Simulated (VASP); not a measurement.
# BaH2 (Pnma) in VASP: single point with PBE

Aim: the single point of BaH2 with PBE.

Program: VASP 6.6.1. These are calculated values, not measurements. Logs are shortened: lines on timing, memory, paths and dates and some standing lists are left out, and cuts for length are marked.

### Step 1. The cell of the first run

The structure is orthorhombic, space group Pnma (No. 62). The conventional cell has a = 6.882 Å, b = 4.223 Å, c = 7.962 Å, α = 90.00°, β = 90.00°, γ = 90.00°. H (site symmetry m) has 5 Ba at 2.72 to 3.04 Å and 10 H at 3.09 to 3.65 Å within 3.7 Å. Within 3.5 Å of H (site symmetry m) lie 4 Ba at 2.53 to 2.71 Å and 8 H at 3.09 to 3.43 Å. Within 3.3 Å of Ba (site symmetry m) lie 9 H at 2.53 to 3.04 Å.

### Step 2. Single point, PBE

INCAR reads:

```
SYSTEM = BaH2
PREC     = Accurate       ! precision mode
ENCUT    = 520            ! plane-wave cutoff, eV
EDIFF    = 1E-7           ! SCF threshold, eV
ISMEAR   = -1             ! smearing method
SIGMA    = 0.1            ! smearing width, eV
LREAL    = .False.        ! projectors in reciprocal space
LASPH    = .True.         ! aspherical terms in the spheres
NELM     = 100            ! most SCF steps
ALGO     = Fast           ! electronic algorithm
ISIF     = 2              ! what is computed and relaxed
LWAVE    = .False.        ! write WAVECAR
LCHARG   = .False.        ! write CHGCAR
GGA      = PE             ! functional
NBANDS   = 36             ! bands
```

KPOINTS reads:

```
regular mesh
0
Gamma
  4 6 4
  0 0 0
```

POSCAR reads:

```
BaH2
1.0
    6.8817530000      0.0000000000      0.0000000000
    0.0000000000      4.2230780000      0.0000000000
    0.0000000000      0.0000000000      7.9618400000
H Ba
8 4
Direct
    0.0430000000      0.2500000000      0.1740000000
    0.4570000000      0.7500000000      0.6740000000
    0.5430000000      0.2500000000      0.3260000000
    0.9570000000      0.7500000000      0.8260000000
    0.6460000000      0.2500000000      0.9135000000
    0.8540000000      0.7500000000      0.4135000000
    0.1460000000      0.2500000000      0.5865000000
    0.3540000000      0.7500000000      0.0865000000
    0.2602900000      0.2500000000      0.8886300000
    0.2397100000      0.7500000000      0.3886300000
    0.7602900000      0.2500000000      0.6113700000
    0.7397100000      0.7500000000      0.1113700000
```

Potentials or basis: VASP PAW PBE potentials, release 64 (H, Ba_sv).

Launch:

```bash
$ cat potpaw_PBE.64/H/POTCAR potpaw_PBE.64/Ba_sv/POTCAR > POTCAR
$ mpirun -np 1 vasp_std > vasp.out
```

OUTCAR:

```text
SYSTEM = BaH2
   PREC = Accurate
   ENCUT = 520
   EDIFF = 1E-7
   ISMEAR = -1
   LREAL = .False.
   LASPH = .True.
   NELM = 100
   ISIF = 2
   GGA = PE

 ion  position               nearest neighbor table
   1  0.043  0.250  0.174-   9 2.72
   2  0.457  0.750  0.674-  10 2.72
   3  0.543  0.250  0.326-  11 2.72
   4  0.957  0.750  0.826-  12 2.72
   5  0.646  0.250  0.913-  11 2.53   9 2.66  12 2.71  12 2.71
   6  0.854  0.750  0.413-  12 2.53  10 2.66  11 2.71  11 2.71
   7  0.146  0.250  0.587-   9 2.53  11 2.66  10 2.71  10 2.71
   8  0.354  0.750  0.087-  10 2.53  12 2.66   9 2.71   9 2.71
   9  0.260  0.250  0.889-   7 2.53   5 2.66   8 2.71   8 2.71   1 2.72  11 4.09  11 4.09  12 4.30
                            12 4.30  10 4.51  10 4.51  10 4.51  10 4.51  12 4.52  12 4.52
  10  0.240  0.750  0.389-   8 2.53   6 2.66   7 2.71   7 2.71   2 2.72  12 4.09  12 4.09  11 4.30
                            11 4.30   9 4.51   9 4.51   9 4.51   9 4.51  11 4.52  11 4.52
  11  0.760  0.250  0.611-   5 2.53   7 2.66   6 2.71   6 2.71   3 2.72   9 4.09   9 4.09  10 4.30
                            10 4.30  12 4.51  12 4.51  12 4.51  12 4.51  10 4.52  10 4.52
  12  0.740  0.750  0.111-   6 2.53   8 2.66   5 2.71   5 2.71   4 2.72  10 4.09  10 4.09   9 4.30
                             9 4.30  11 4.51  11 4.51  11 4.51  11 4.51   9 4.52   9 4.52

  LATTYP: Found a simple orthorhombic cell.
 ALAT       =     4.2230780000
 B/A-ratio  =     1.6295585826
 C/A-ratio  =     1.8853168234

  Lattice vectors:

 A1 = (   0.0000000000,  -4.2230780000,   0.0000000000)
 A2 = (   6.8817530000,   0.0000000000,   0.0000000000)
 A3 = (   0.0000000000,   0.0000000000,   7.9618400000)

Analysis of symmetry for initial positions (statically):
=====================================================================
 Subroutine PRICEL returns:
 Original cell was already a primitive cell.

 Routine SETGRP: Setting up the symmetry group for a
 simple orthorhombic supercell.

 Subroutine GETGRP returns: Found  8 space group operations
 (whereof  2 operations were pure point group operations)
 out of a pool of  8 trial point group operations.

The static configuration has the point symmetry S_2 .
 The point group associated with its full space group is D_2h.

Analysis of symmetry for dynamics (positions and initial velocities):
=====================================================================
 Subroutine PRICEL returns:
 Original cell was already a primitive cell.

 Routine SETGRP: Setting up the symmetry group for a
 simple orthorhombic supercell.

 Subroutine GETGRP returns: Found  8 space group operations
 (whereof  2 operations were pure point group operations)
 out of a pool of  8 trial point group operations.

The dynamic configuration has the point symmetry S_2 .
 The point group associated with its full space group is D_2h.

 Subroutine INISYM returns: Found  8 space group operations
 (whereof  2 operations are pure point group operations),
 and found     1 'primitive' translations

----------------------------------------------------------------------------------------

                                     Primitive cell

  volume of cell :     231.3884

  direct lattice vectors                    reciprocal lattice vectors
     6.881753000  0.000000000  0.000000000     0.145311812  0.000000000  0.000000000
     0.000000000  4.223078000  0.000000000     0.000000000  0.236794111  0.000000000
     0.000000000  0.000000000  7.961840000     0.000000000  0.000000000  0.125599108

  length of vectors
     6.881753000  4.223078000  7.961840000     0.145311812  0.236794111  0.125599108

  position of ions in fractional coordinates (direct lattice)
     0.043000000  0.250000000  0.174000000
     0.457000000  0.750000000  0.674000000
     0.543000000  0.250000000  0.326000000
     0.957000000  0.750000000  0.826000000
     0.646000000  0.250000000  0.913500000
     0.854000000  0.750000000  0.413500000
     0.146000000  0.250000000  0.586500000
     0.354000000  0.750000000  0.086500000
     0.260290000  0.250000000  0.888630000
     0.239710000  0.750000000  0.388630000
     0.760290000  0.250000000  0.611370000
     0.739710000  0.750000000  0.111370000

  ion indices of the primitive-cell ions
   primitive index   ion index
                 1           1
                 2           2
                 3           3
                 4           4
                 5           5
                 6           6
                 7           7
                 8           8
                 9           9
                10          10
                11          11
                12          12

----------------------------------------------------------------------------------------

 KPOINTS: regular mesh

Automatic generation of k-mesh.
 Grid dimensions read from file:
 generate k-points for:    4    6    4

 Generating k-lattice:

  Cartesian coordinates                     Fractional coordinates (reciprocal lattice)
     0.036327953  0.000000000  0.000000000     0.250000000  0.000000000  0.000000000
     0.000000000  0.039465685  0.000000000     0.000000000  0.166666667  0.000000000
     0.000000000  0.000000000  0.031399777     0.000000000  0.000000000  0.250000000

  Length of vectors
     0.036327953  0.039465685  0.031399777

  Shift w.r.t. Gamma in fractional coordinates (k-lattice)
     0.000000000  0.000000000  0.000000000

 Subroutine IBZKPT returns following result:
 ===========================================

 Found     36 irreducible k-points:

 Following reciprocal coordinates:
            Coordinates               Weight
  0.000000  0.000000  0.000000      1.000000
  0.250000  0.000000  0.000000      2.000000
  0.500000  0.000000  0.000000      1.000000
  0.000000  0.166667  0.000000      2.000000
  0.250000  0.166667  0.000000      4.000000
  0.500000  0.166667  0.000000      2.000000
[... 16 lines left out ...]
  0.250000  0.500000  0.250000      4.000000
  0.500000  0.500000  0.250000      2.000000
 [... further k-points ...]
   k-points           NKPTS =     36   k-points in BZ     NKDIM =     36   number of bands    NBANDS=     36
   number of dos      NEDOS =    301   number of ions     NIONS =     12
   total plane-waves  NPLWV = 103680
   dimension x,y,z NGX =    54 NGY =   32 NGZ =   60
   dimension x,y,z NGXF=   108 NGYF=   64 NGZF=  120
   ions per type =               8   4
   NGX,Y,Z   is equivalent  to a cutoff of  13.05, 12.60, 12.53 a.u.
   NGXF,Y,Z  is equivalent  to a cutoff of  26.09, 25.19, 25.06 a.u.
 SYSTEM =  BaH2
   PREC   = accura    normal or accurate (medium, high low for compatibility)
   ISTART =      0    job   : 0-new  1-cont  2-samecut
   ICHARG =      2    charge: 1-file 2-atom 10-const
   ISPIN  =      1    spin polarized calculation?
   LNONCOLLINEAR =      F non collinear calculations
   LSORBIT =      F    spin-orbit coupling
   LASPH  =      T    aspherical Exc in radial PAW
   ENCUT  =  520.0 eV  38.22 Ry    6.18 a.u.  12.80  7.85 14.80*2*pi/ulx,y,z
   NELM   =    100;   NELMIN=  2; NELMDL= -5     # of ELM steps
   EDIFF  = 0.1E-06   stopping-criterion for ELM
   LREAL  =      F    real-space projection
   EDIFFG = 0.1E-05   stopping-criterion for IOM
   NSW    =      0    number of steps for IOM
   IBRION =     -1    ionic relax: 0-MD 1-quasi-New 2-CG
   NFREE  =      0    steps in history (QN), initial steepest desc. (CG)
   ISIF   =      2    stress and relaxation
   ISYM   =      2    0-nonsym 1-usesym 2-fastsym
   POTIM  = 0.5000    time-step for ionic-motion
   TEBEG  =    0.0;   TEEND  =   0.0 temperature during run
   PSTRESS=    0.0 pullay stress
   NELECT =      48.0000    total number of electrons
   NUPDOWN=      -1.0000    fix difference up-down
   EMIN   =  10.00;   EMAX   =-10.00  energy-range for DOS
   EFERMI =   0.00;   METHOD = LEGACY
   ISMEAR =    -1;   SIGMA  =   0.10  broadening in eV -4-tet -1-fermi 0-gaus
   EFERMI_NEDOS =   21; number of points for ismear=-14 and -15
   IALGO  =     68    algorithm
   IMIX   =      4    mixing-type and parameters
     AMIX     =   0.40;   BMIX     =  1.00
     AMIX_MAG =   1.60;   BMIX_MAG =  1.00
  volume/ion in A,a.u.               =      19.28       130.12
  Fermi-wavevector in a.u.,A,eV,Ry     =   0.969114  1.831359 12.778336  0.939181
  Thomas-Fermi vector in A             =   2.099139
   LORBIT       =      0    0 simple, 1 ext, 2 COOP (PROOUT), +10 PAW based schemes
   GGA     = PE    functional components
   LHFCALC =     F    Hartree Fock is set to
   AEXX    =    0.0000 exact exchange contribution
   IVDW    =     0    specifies the selected vdW correction
   LEPSILON=     F    determine dielectric tensor
   LRPA    =     F    only Hartree local field effects (RPA)
 non-spin polarized calculation
 RMM-DIIS sequential band-by-band and
  energy-cutoff  :      520.00
  volume of cell :      231.39
 maximum number of plane-waves:      6282
 NGX is ok and might be reduce to    54
   NGX = 25   NGY = 15   NGZ = 29

 number of electron      47.9999996 magnetization

 Free energy of the ion-electron system (eV)
  ---------------------------------------------------
  ext. energy  EPLUGINS =         0.00000000
  ---------------------------------------------------
  free energy    TOTEN  =       -40.47762502 eV

  energy without entropy =      -40.47762471  energy(sigma->0) =      -40.47762487

 E-fermi :   1.1833     XC(G=0):  -8.1760

 val. band max:       -0.2803778040   @ k =   0.0000   0.0000   0.0000
 cond. band min:       2.6255451793   @ k =   0.5000   0.3333   0.0000
 fundamental gap:      2.9059229833
 Fermi energy:         1.1832515181

 k-point     1 :       0.0000    0.0000    0.0000
  band No.  band energies     occupation
      1     -26.3990      2.00000
      2     -26.3351      2.00000
      3     -26.3286      2.00000
      4     -26.3199      2.00000
      5     -12.0632      2.00000
      6     -11.8613      2.00000
[... 28 lines left out ...]
     35       5.5794      0.00000
     36       5.6896      0.00000
[... 866 lines left out ...]
      6     -11.9376      2.00000
[... 28 lines left out ...]
     35       5.7775      0.00000
     36       5.7775      0.00000

 [... further k-points ...]
[... 5 lines left out ...]
  --------------------------------------------------------------------------------------
  -------------------------------------------------------------------------------------
  Total       -0.3964710     -1.8590138     -0.2141626      0.0000000      0.0000000      0.0000000
  in kB       -2.7452407    -12.8721637     -1.4829023      0.0000000      0.0000000      0.0000000
  external PRESSURE =      -5.7001022 kB  Pullay stress =       0.0000000 kB

 VOLUME and BASIS-vectors are now :
 -----------------------------------------------------------------------------
  energy-cutoff  :      520.00
  volume of cell :      231.39
      direct lattice vectors                 reciprocal lattice vectors
     6.881753000  0.000000000  0.000000000     0.145311812  0.000000000  0.000000000
     0.000000000  4.223078000  0.000000000     0.000000000  0.236794111  0.000000000
     0.000000000  0.000000000  7.961840000     0.000000000  0.000000000  0.125599108

 POSITION                                       TOTAL-FORCE (eV/Angst)
 -----------------------------------------------------------------------------------
      0.29592      1.05577      1.38536        -0.129887     -0.000000      0.081162
      3.14496      3.16731      5.36628         0.129887      0.000000      0.081162
      3.73679      1.05577      2.59556        -0.129887      0.000000     -0.081162
      6.58584      3.16731      6.57648         0.129887      0.000000     -0.081162
      4.44561      1.05577      7.27314        -0.063652     -0.000000      0.300553
      5.87702      3.16731      3.29222         0.063652      0.000000      0.300553
      1.00474      1.05577      4.66962        -0.063652      0.000000     -0.300553
      2.43614      3.16731      0.68870         0.063652     -0.000000     -0.300553
      1.79125      1.05577      7.07513         0.037298      0.000000      0.140300
      1.64963      3.16731      3.09421        -0.037298      0.000000      0.140300
      5.23213      1.05577      4.86763         0.037298      0.000000     -0.140300
      5.09050      3.16731      0.88671        -0.037298     -0.000000     -0.140300
 -----------------------------------------------------------------------------------
    total drift:                                0.000000     -0.000000      0.000000

  FREE ENERGIE OF THE ION-ELECTRON SYSTEM (eV)
  ---------------------------------------------------
  free  energy   TOTEN  =       -40.4776250221 eV

  energy  without entropy=      -40.4776247148  energy(sigma->0) =      -40.47762487
```

Run time: 10 min. Hardware: 1 thread of Intel Xeon Platinum 8259CL at 2.50GHz (Skylake/Cascade Lake), shared host; peak memory 0.45 GiB.

Results:

```yaml
Free_energy: -40.4776 eV
Pressure: -0.6 GPa
Largest_force: 0.307 eV/Å
Band_gap_on_the_k_mesh: 2.91 eV (least direct gap 3.39 eV)
```

Forces on the atoms (eV/Å):
```
H   -0.130  0.000  0.081
H    0.130  0.000  0.081
H   -0.130  0.000 -0.081
H    0.130  0.000 -0.081
H   -0.064  0.000  0.301
H    0.064  0.000  0.301
H   -0.064  0.000 -0.301
H    0.064  0.000 -0.301
Ba   0.037  0.000  0.140
Ba  -0.037  0.000  0.140
Ba   0.037  0.000 -0.140
Ba  -0.037  0.000 -0.140
```

Stress tensor (GPa, compression positive):
```
-0.27  0.00  0.00
 0.00 -1.29  0.00
 0.00  0.00 -0.15
```

Levels at points of the mesh, in eV from the valence-band top:
| k point | band 21 | band 22 | band 23 | band 24 | band 25 | band 26 | band 27 | band 28 |
| --- | --- | --- | --- | --- | --- | --- | --- | --- |
| (0.00, 0.00, 0.00) | -0.65 | -0.58 | -0.19 | 0.00 | 3.56 | 3.83 | 4.14 | 4.43 |
| (0.50, 0.00, 0.00) | -0.52 | -0.52 | -0.13 | -0.13 | 3.46 | 3.46 | 3.86 | 3.86 |
| (0.00, 0.50, 0.00) | -0.84 | -0.84 | -0.79 | -0.79 | 3.45 | 3.45 | 3.55 | 3.55 |
| (0.50, 0.50, 0.00) | -0.72 | -0.72 | -0.72 | -0.72 | 3.25 | 3.25 | 3.25 | 3.25 |
| (0.00, 0.00, 0.50) | -0.45 | -0.45 | -0.24 | -0.24 | 3.39 | 3.39 | 3.76 | 3.76 |
| (0.50, 0.00, 0.50) | -0.60 | -0.60 | -0.35 | -0.35 | 3.37 | 3.37 | 3.49 | 3.49 |
| (0.00, 0.50, 0.50) | -0.94 | -0.94 | -0.52 | -0.52 | 3.65 | 3.65 | 4.26 | 4.26 |
| (0.50, 0.50, 0.50) | -0.58 | -0.58 | -0.58 | -0.58 | 3.54 | 3.54 | 3.54 | 3.54 |

Caveat: spin-orbit coupling is left out, which moves the levels of the heavy elements. PBE gaps usually lie below the measured ones, often by a third to a half.
